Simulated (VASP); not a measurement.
# BP in VASP: a series of runs

The runs below take BP through single point, with PBEsol.

All numbers are computed with VASP 6.6.1; they aren't measurements. Logs are shortened: lines on timing, memory, paths and dates and some standing lists are left out, and cuts for length are marked.

**1. The cell of the first run**

Symmetry: F-43m, No. 216, cubic system. Conventional cell: a = 4.550 Å, b = 4.550 Å, c = 4.550 Å, α = 90.00°, β = 90.00°, γ = 90.00°. Within 2.6 Å of B (site symmetry -43m) lie 4 P at 1.97 Å. Within 2.6 Å of P (site symmetry -43m) lie 4 B at 1.97 Å.

**2. Single point, PBEsol (volume scaled by 1.020)**

Contents of INCAR:

```
ALGO = Normal
EDIFF = 1E-7
ENCUT = 520
GGA = PS
ISIF = 2
ISMEAR = 0
LASPH = T
LCHARG = F
LREAL = F
LWAVE = F
NBANDS = 11
NELM = 80
PREC = Accurate
SIGMA = 0.05
```

Contents of KPOINTS:

```
k-points
0
Gamma
  12 12 12
```

Contents of POSCAR:

```
BP
1.0
    0.0000000000      2.2750223211      2.2750223211
    2.2750223211      0.0000000000      2.2750223211
    2.2750223211      2.2750223211      0.0000000000
B P
1 1
Direct
    0.0000000000      0.0000000000      0.0000000000
    0.7500000000      0.7500000000      0.7500000000
```

Potentials or basis: VASP PAW PBE potentials, release 64 (B, P).

Command:

```
> cat potpaw_PBE.64/B/POTCAR potpaw_PBE.64/P/POTCAR > POTCAR
> mpirun -np 1 vasp_std > vasp.out
```

OUTCAR:

```text
EDIFF = 1E-7
   ENCUT = 520
   GGA = PS
   ISIF = 2
   ISMEAR = 0
   LASPH = T
   LREAL = F
   NELM = 80
   PREC = Accurate

 ion  position               nearest neighbor table
   1  0.000  0.000  0.000-   2 1.97   2 1.97   2 1.97   2 1.97
   2  0.750  0.750  0.750-   1 1.97   1 1.97   1 1.97   1 1.97

  LATTYP: Found a face centered cubic cell.
 ALAT       =     4.5500446422

  Lattice vectors:

 A1 = (   0.0000000000,   2.2750223211,   2.2750223211)
 A2 = (   2.2750223211,   0.0000000000,   2.2750223211)
 A3 = (   2.2750223211,   2.2750223211,   0.0000000000)

Analysis of symmetry for initial positions (statically):
=====================================================================
 Subroutine PRICEL returns:
 Original cell was already a primitive cell.

 Routine SETGRP: Setting up the symmetry group for a
 face centered cubic supercell.

 Subroutine GETGRP returns: Found 24 space group operations
 (whereof 24 operations were pure point group operations)
 out of a pool of 48 trial point group operations.

The static configuration has the point symmetry T_d .

Analysis of symmetry for dynamics (positions and initial velocities):
=====================================================================
 Subroutine PRICEL returns:
 Original cell was already a primitive cell.

 Routine SETGRP: Setting up the symmetry group for a
 face centered cubic supercell.

 Subroutine GETGRP returns: Found 24 space group operations
 (whereof 24 operations were pure point group operations)
 out of a pool of 48 trial point group operations.

The dynamic configuration has the point symmetry T_d .

 Subroutine INISYM returns: Found 24 space group operations
 (whereof 24 operations are pure point group operations),
 and found     1 'primitive' translations

----------------------------------------------------------------------------------------

                                     Primitive cell

  volume of cell :      23.5498

  direct lattice vectors                    reciprocal lattice vectors
     0.000000000  2.275022321  2.275022321    -0.219778063  0.219778063  0.219778063
     2.275022321  0.000000000  2.275022321     0.219778063 -0.219778063  0.219778063
     2.275022321  2.275022321  0.000000000     0.219778063  0.219778063 -0.219778063

  length of vectors
     3.217367421  3.217367421  3.217367421     0.380666772  0.380666772  0.380666772

  position of ions in fractional coordinates (direct lattice)
     0.000000000  0.000000000  0.000000000
     0.750000000  0.750000000  0.750000000

  ion indices of the primitive-cell ions
   primitive index   ion index
                 1           1
                 2           2

----------------------------------------------------------------------------------------

 KPOINTS: k-points

Automatic generation of k-mesh.
 Grid dimensions read from file:
 generate k-points for:   12   12   12

 Generating k-lattice:

  Cartesian coordinates                     Fractional coordinates (reciprocal lattice)
    -0.018314839  0.018314839  0.018314839     0.083333333  0.000000000  0.000000000
     0.018314839 -0.018314839  0.018314839     0.000000000  0.083333333  0.000000000
     0.018314839  0.018314839 -0.018314839     0.000000000  0.000000000  0.083333333

  Length of vectors
     0.031722231  0.031722231  0.031722231

  Shift w.r.t. Gamma in fractional coordinates (k-lattice)
     0.000000000  0.000000000  0.000000000

 Subroutine IBZKPT returns following result:
 ===========================================

 Found     72 irreducible k-points:

 Following reciprocal coordinates:
            Coordinates               Weight
  0.000000  0.000000  0.000000      1.000000
  0.083333  0.000000  0.000000      8.000000
  0.166667  0.000000  0.000000      8.000000
  0.250000  0.000000  0.000000      8.000000
  0.333333  0.000000  0.000000      8.000000
  0.416667  0.000000  0.000000      8.000000
[... 16 lines left out ...]
  0.500000  0.166667  0.000000     24.000000
 -0.416667  0.166667  0.000000     24.000000
 [... further k-points ...]
   k-points           NKPTS =     72   k-points in BZ     NKDIM =     72   number of bands    NBANDS=     11
   number of dos      NEDOS =    301   number of ions     NIONS =      2
   total plane-waves  NPLWV =  13824
   dimension x,y,z NGX =    24 NGY =   24 NGZ =   24
   dimension x,y,z NGXF=    48 NGYF=   48 NGZF=   48
   ions per type =               1   1
   NGX,Y,Z   is equivalent  to a cutoff of  12.40, 12.40, 12.40 a.u.
   NGXF,Y,Z  is equivalent  to a cutoff of  24.80, 24.80, 24.80 a.u.
 SYSTEM =  unknown system
   PREC   = accura    normal or accurate (medium, high low for compatibility)
   ISTART =      0    job   : 0-new  1-cont  2-samecut
   ICHARG =      2    charge: 1-file 2-atom 10-const
   ISPIN  =      1    spin polarized calculation?
   LNONCOLLINEAR =      F non collinear calculations
   LSORBIT =      F    spin-orbit coupling
   LASPH  =      T    aspherical Exc in radial PAW
   ENCUT  =  520.0 eV  38.22 Ry    6.18 a.u.   5.98  5.98  5.98*2*pi/ulx,y,z
   NELM   =     80;   NELMIN=  2; NELMDL= -5     # of ELM steps
   EDIFF  = 0.1E-06   stopping-criterion for ELM
   LREAL  =      F    real-space projection
   EDIFFG = 0.1E-05   stopping-criterion for IOM
   NSW    =      0    number of steps for IOM
   IBRION =     -1    ionic relax: 0-MD 1-quasi-New 2-CG
   NFREE  =      0    steps in history (QN), initial steepest desc. (CG)
   ISIF   =      2    stress and relaxation
   ISYM   =      2    0-nonsym 1-usesym 2-fastsym
   POTIM  = 0.5000    time-step for ionic-motion
   TEBEG  =    0.0;   TEEND  =   0.0 temperature during run
   PSTRESS=    0.0 pullay stress
   NELECT =       8.0000    total number of electrons
   NUPDOWN=      -1.0000    fix difference up-down
   EMIN   =  10.00;   EMAX   =-10.00  energy-range for DOS
   EFERMI =   0.00;   METHOD = LEGACY
   ISMEAR =     0;   SIGMA  =   0.05  broadening in eV -4-tet -1-fermi 0-gaus
   EFERMI_NEDOS =   21; number of points for ismear=-14 and -15
   IALGO  =     38    algorithm
   IMIX   =      4    mixing-type and parameters
     AMIX     =   0.40;   BMIX     =  1.00
     AMIX_MAG =   1.60;   BMIX_MAG =  1.00
  volume/ion in A,a.u.               =      11.77        79.46
  Fermi-wavevector in a.u.,A,eV,Ry     =   1.142289  2.158612 17.753197  1.304823
  Thomas-Fermi vector in A             =   2.278987
   LORBIT       =      0    0 simple, 1 ext, 2 COOP (PROOUT), +10 PAW based schemes
   GGA     = PS    functional components
   LHFCALC =     F    Hartree Fock is set to
   AEXX    =    0.0000 exact exchange contribution
   IVDW    =     0    specifies the selected vdW correction
   LEPSILON=     F    determine dielectric tensor
   LRPA    =     F    only Hartree local field effects (RPA)
 non-spin polarized calculation
 Gauss-broadening in eV      SIGMA  =   0.05
  energy-cutoff  :      520.00
  volume of cell :       23.55
 maximum number of plane-waves:       650
   NGX = 11   NGY = 11   NGZ = 11

 number of electron       8.0000000 magnetization

 Free energy of the ion-electron system (eV)
  ---------------------------------------------------
  ext. energy  EPLUGINS =         0.00000000
  ---------------------------------------------------
  free energy    TOTEN  =       -13.66970745 eV

  energy without entropy =      -13.66970745  energy(sigma->0) =      -13.66970745

 E-fermi :   7.5622     XC(G=0): -11.0124

 val. band max:        7.3114599227   @ k =   0.0000   0.0000   0.0000
 cond. band min:       8.4481576746   @ k =   0.4167   0.4167   0.0000
 fundamental gap:      1.1366977519
 Fermi energy:         7.5621838793

 k-point     1 :       0.0000    0.0000    0.0000
  band No.  band energies     occupation
      1      -8.1157      2.00000
      2       7.3115      2.00000
      3       7.3115      2.00000
      4       7.3115      2.00000
      5      10.6568      0.00000
      6      10.6568      0.00000
      7      10.6568      0.00000
      8      14.5343      0.00000
      9      18.5002      0.00000
     10      19.4101      0.00000
     11      19.4101      0.00000

 k-point     2 :       0.0833    0.0000    0.0000
  band No.  band energies     occupation
      1      -7.9909      2.00000
      2       6.3451      2.00000
      3       7.0963      2.00000
      4       7.0963      2.00000
      5      10.9533      0.00000
      6      10.9533      0.00000
      7      11.0038      0.00000
      8      14.9066      0.00000
      9      18.8598      0.00000
     10      18.8598      0.00000
     11      18.9104      0.00000

 k-point     3 :       0.1667    0.0000    0.0000
  band No.  band energies     occupation
      1      -7.6195      2.00000
      2       4.4660      2.00000
      3       6.6440      2.00000
      4       6.6440      2.00000
      5      11.2538      0.00000
      6      11.5620      0.00000
      7      11.5620      0.00000
      8      15.8274      0.00000
      9      18.1791      0.00000
     10      18.1791      0.00000
     11      19.7553      0.00000

 k-point     4 :       0.2500    0.0000    0.0000
  band No.  band energies     occupation
      1      -7.0135      2.00000
      2       2.4574      2.00000
      3       6.1924      2.00000
      4       6.1924      2.00000
      5      11.2236      0.00000
      6      12.0152      0.00000
      7      12.0152      0.00000
      8      16.7606      0.00000
      9      18.1935      0.00000
     10      18.1935      0.00000
     11      20.0641      0.00000
[... 239 lines left out ...]
 k-point    22 :       0.4167    0.1667    0.0000
  band No.  band energies     occupation
      1      -5.4856      2.00000
      2       0.2893      2.00000
      3       4.2009      2.00000
      4       4.6562      2.00000
      5      10.3724      0.00000
      6      13.6703      0.00000
      7      14.0312      0.00000
      8      14.5419      0.00000
      9      20.1010      0.00000
     10      21.8811      0.00000
     11      22.4648      0.00000

 k-point    23 :       0.5000    0.1667    0.0000
  band No.  band energies     occupation
      1      -4.6465      2.00000
      2      -1.0289      2.00000
      3       3.7210      2.00000
      4       4.7319      2.00000
      5      10.5083      0.00000
      6      13.5756      0.00000
      7      13.6944      0.00000
      8      16.1333      0.00000
      9      19.7056      0.00000
     10      21.8773      0.00000
     11      23.2046      0.00000

 k-point    24 :      -0.4167    0.1667    0.0000
  band No.  band energies     occupation
      1      -4.4708      2.00000
      2      -1.2678      2.00000
      3       3.3989      2.00000
      4       4.9945      2.00000
      5      10.7677      0.00000
      6      13.3631      0.00000
      7      13.5157      0.00000
      8      17.5747      0.00000
      9      19.1113      0.00000
     10      20.0322      0.00000
     11      23.1834      0.00000

 [... further k-points ...]

------------------------ aborting loop because EDIFF is reached ----------------------------------------

  FORCE on cell =-STRESS in cart. coord.  units (eV):
  Direction    XX          YY          ZZ          XY          YZ          ZX
  --------------------------------------------------------------------------------------
  -------------------------------------------------------------------------------------
  Total       -0.4599331     -0.4599331     -0.4599331     -0.0000000     -0.0000000     -0.0000000
  in kB      -31.2909167    -31.2909167    -31.2909167     -0.0000000     -0.0000000     -0.0000000
  external PRESSURE =     -31.2909167 kB  Pullay stress =       0.0000000 kB

 VOLUME and BASIS-vectors are now :
 -----------------------------------------------------------------------------
  energy-cutoff  :      520.00
  volume of cell :       23.55
      direct lattice vectors                 reciprocal lattice vectors
     0.000000000  2.275022321  2.275022321    -0.219778063  0.219778063  0.219778063
     2.275022321  0.000000000  2.275022321     0.219778063 -0.219778063  0.219778063
     2.275022321  2.275022321  0.000000000     0.219778063  0.219778063 -0.219778063

 POSITION                                       TOTAL-FORCE (eV/Angst)
 -----------------------------------------------------------------------------------
      0.00000      0.00000      0.00000        -0.000000     -0.000000     -0.000000
      3.41253      3.41253      3.41253         0.000000      0.000000      0.000000
 -----------------------------------------------------------------------------------
    total drift:                               -0.000000     -0.000000     -0.000000

  FREE ENERGIE OF THE ION-ELECTRON SYSTEM (eV)
  ---------------------------------------------------
  free  energy   TOTEN  =       -13.6697074496 eV

  energy  without entropy=      -13.6697074496  energy(sigma->0) =      -13.66970745
```

Run time: 10 s. Hardware: 1 thread of Intel Xeon 6975P-C, shared host; peak memory 0.14 GiB.

Results:

```yaml
Free_energy: -13.6697 eV
Pressure: -3.1 GPa
Band_gap_on_the_k_mesh: 1.14 eV, indirect (least direct gap 3.35 eV)
```

Levels at points of the mesh, in eV from the valence-band top:
```
           k point  band 2  band 3  band 4  band 5  band 6  band 7
(0.00, 0.00, 0.00)    0.00    0.00    0.00    3.35    3.35    3.35
(0.50, 0.00, 0.00)   -9.04   -1.76   -1.76    3.69    4.64    4.64
(0.50, 0.50, 0.00)   -8.56   -4.12   -4.12    1.24    1.52   12.02
```

Caveat: the cell differs from its parent crystal (volume scaled by 1.020); the PAW data sets were made with another functional, which shifts forces and pressure a little. A k mesh can miss the band edges.

**3. Single point, PBEsol (volume scaled by 1.040)**

Contents of INCAR:

```
SYSTEM = BP
PREC     = Accurate       ! precision mode
ENCUT    = 520            ! plane-wave cutoff, eV
EDIFF    = 1E-6           ! SCF threshold, eV
ISMEAR   = 0              ! smearing method
SIGMA    = 0.05           ! smearing width, eV
LREAL    = .FALSE.        ! projectors in reciprocal space
LASPH    = .TRUE.         ! aspherical terms in the spheres
NELM     = 80             ! most SCF steps
ALGO     = Normal         ! electronic algorithm
ISIF     = 2              ! what is computed and relaxed
LWAVE    = .FALSE.        ! write WAVECAR
LCHARG   = .FALSE.        ! write CHGCAR
GGA      = PS             ! functional
NBANDS   = 11             ! bands
```

Contents of KPOINTS:

```
Automatic mesh
0
G
  12 12 12
  0 0 0
```

Contents of POSCAR:

```
BP
1.0
    0.0000000000      2.2897956073      2.2897956073
    2.2897956073      0.0000000000      2.2897956073
    2.2897956073      2.2897956073      0.0000000000
B P
1 1
Direct
    0.0000000000      0.0000000000      0.0000000000
    0.7500000000      0.7500000000      0.7500000000
```

Potentials or basis: VASP PAW PBE potentials, release 64 (B, P).

Command:

```
> cat potpaw_PBE.64/B/POTCAR potpaw_PBE.64/P/POTCAR > POTCAR
> mpirun -np 1 vasp_std > vasp.out
```

Wall time 7.9 s (1 thread of Intel Xeon 6975P-C, shared host); peak memory 0.14 GiB.

It converged, with:

| Property | Result |
| --- | --- |
| Free energy | -13.6566 eV |
| Pressure | -6.1 GPa |
| Band gap on the k mesh | 1.16 eV, indirect (least direct gap 3.32 eV) |

Levels at points of the mesh, in eV from the valence-band top:
```csv
k point,band 2,band 3,band 4,band 5,band 6,band 7
"(0.00, 0.00, 0.00)",0.00,0.00,0.00,3.32,3.32,3.32
"(0.50, 0.00, 0.00)",-8.90,-1.73,-1.73,3.57,4.63,4.63
"(0.50, 0.50, 0.00)",-8.46,-4.05,-4.05,1.28,1.54,11.84
```

Caveat: the cell differs from its parent crystal (volume scaled by 1.040); the PAW data sets were made with another functional, which shifts forces and pressure a little. A k mesh can miss the band edges.

**4. Single point, PBEsol**

This run uses another cell than the first one, of 11.43 Å³/atom, 0.971 times its volume.

Contents of INCAR:

```
SYSTEM = BP
ALGO = Normal ; EDIFF = 1E-7
ENCUT = 520 ; GGA = PS
ISIF = 2 ; ISMEAR = 0
LASPH = .TRUE. ; LCHARG = .FALSE.
LREAL = .FALSE. ; LWAVE = .FALSE.
NBANDS = 11 ; NELM = 80
PREC = Accurate ; SIGMA = 0.05
```

Contents of KPOINTS:

```
k-points
0
G
  12 12 12
  0 0 0
```

Contents of POSCAR:

```
BP
1.0
    0.0000000000      2.2600546357      2.2600546357
    2.2374540893      0.0000000000      2.2600546357
    2.2374540893      2.2600546357      0.0000000000
B P
1 1
Direct
    0.0000000000      0.0000000000      0.0000000000
    0.7500000000      0.7500000000      0.7500000000
```

Command:

```
> cat potpaw_PBE.64/B/POTCAR potpaw_PBE.64/P/POTCAR > POTCAR
> mpirun -np 1 vasp_std > vasp.out
```

Run time: 21 s. Hardware: 1 thread of Intel Xeon 6975P-C, shared host; peak memory 0.16 GiB.

It converged, with:

- Free energy: -13.6711 eV
- Pressure: 1.8 GPa
- Band gap on the k mesh: 0.94 eV, indirect (least direct gap 3.29 eV)

Stress tensor (GPa, compression positive):
```
3.61 0.00 0.00
0.00 0.96 0.00
0.00 0.00 0.96
```

Levels at points of the mesh, in eV from the valence-band top:
```
           k point  band 1  band 2  band 3  band 4  band 5  band 6  band 7  band 8
(0.00, 0.00, 0.00)  -15.76   -0.10   -0.10    0.00    3.29    3.34    3.34    7.61
(0.50, 0.00, 0.00)  -12.33   -9.32   -1.92   -1.79    3.78    4.55    4.67    9.94
(0.50, 0.50, 0.00)  -10.80   -8.81   -4.26   -4.24    1.16    1.48   12.13   12.34
(0.00, 0.50, 0.50)  -10.70   -8.72   -4.36   -4.36    1.04    1.34   12.23   12.23
```

Caveat: the PAW data sets were made with another functional, which shifts forces and pressure a little. A k mesh can miss the band edges.

**5. Single point, PBEsol (atom 1 (B) moved 0.05 Å along y)**

Contents of INCAR:

```
SYSTEM = BP
PREC     = Accurate       ! precision mode
ENCUT    = 520            ! plane-wave cutoff, eV
EDIFF    = 1E-6           ! SCF threshold, eV
ISMEAR   = 0              ! smearing method
SIGMA    = 0.05           ! smearing width, eV
LREAL    = .False.        ! projectors in reciprocal space
LASPH    = .True.         ! aspherical terms in the spheres
NELM     = 80             ! most SCF steps
ALGO     = Normal         ! electronic algorithm
ISIF     = 2              ! what is computed and relaxed
LWAVE    = .False.        ! write WAVECAR
LCHARG   = .False.        ! write CHGCAR
GGA      = PS             ! functional
NBANDS   = 11             ! bands
```

Contents of KPOINTS:

```
regular mesh
0
Gamma
  12 12 12
  0 0 0
```

Contents of POSCAR:

```
BP
1.0
    0.0000000000      2.2600546357      2.2600546357
    2.2600546357      0.0000000000      2.2600546357
    2.2600546357      2.2600546357      0.0000000000
B P
1 1
Direct
    0.0110616795     -0.0110616795      0.0110616795
    0.7500000000      0.7500000000      0.7500000000
```

Command:

```
> cat potpaw_PBE.64/B/POTCAR potpaw_PBE.64/P/POTCAR > POTCAR
> mpirun -np 1 vasp_std > vasp.out
```

Wall time 28 s (1 thread of Intel Xeon 6975P-C, shared host); peak memory 0.19 GiB.

Results (log left out):

| Property | Result |
| --- | --- |
| Free energy | -13.6498 eV |
| Pressure | 0.3 GPa |
| Largest force | 0.965 eV/Å |
| Band gap on the k mesh | 0.70 eV, indirect (least direct gap 2.73 eV) |

Forces on the atoms (eV/Å):
```
B    0.000 -0.965  0.000
P    0.000  0.965  0.000
```

Stress tensor (GPa, compression positive):
```
 0.43  0.00 -2.79
 0.00  0.12  0.00
-2.79  0.00  0.43
```

Levels at points of the mesh, in eV from the valence-band top:
| k point | band 1 | band 2 | band 3 | band 4 | band 5 | band 6 | band 7 | band 8 | band 9 |
| --- | --- | --- | --- | --- | --- | --- | --- | --- | --- |
| (0.00, 0.00, 0.00) | -15.99 | -0.78 | -0.38 | 0.00 | 2.73 | 2.97 | 3.25 | 7.13 | 10.92 |
| (0.50, 0.00, 0.00) | -12.56 | -9.67 | -2.32 | -1.93 | 3.42 | 4.07 | 4.61 | 9.62 | 14.05 |
| (0.00, 0.50, 0.00) | -12.64 | -9.47 | -2.42 | -1.99 | 3.38 | 3.95 | 4.47 | 9.52 | 14.13 |
| (0.50, 0.50, 0.00) | -11.06 | -9.06 | -4.57 | -4.57 | 0.81 | 1.11 | 11.82 | 11.84 | 14.83 |
| (0.50, 0.00, 0.50) | -11.07 | -9.04 | -4.71 | -4.46 | 0.76 | 1.17 | 11.78 | 11.86 | 14.83 |

Caveat: the cell differs from its parent crystal (atom 1 (B) moved 0.05 Å along y); the PAW data sets were made with another functional, which shifts forces and pressure a little.

**6. Summary**

| cell | gap on the mesh (eV) | pressure (GPa) |
| --- | --- | --- |
| a = 3.217 Å, angles 60.0°, 2 atoms | 1.14 | -3.1 |
| a = 3.238 Å, angles 60.0°, 2 atoms | 1.16 | -6.1 |
| a = 3.196, b = 3.180, c = 3.180 Å, angles 60.3, 59.8, 59.8°, 2 atoms | 0.94 | 1.8 |
| a = 3.196 Å, angles 60.0°, 2 atoms | 0.70 | 0.3 |

Alike in all rows: task single point; level PBEsol; potentials or basis VASP PAW PBE potentials, release 64 (B, P); no spin polarisation; k mesh 12 × 12 × 12; cutoff (eV) 520; smearing gaussian 0.05 eV.

Caveats: the PAW data sets were made with another functional, which shifts forces and pressure a little.

Absolute energies hang on the potentials; compare differences alone.
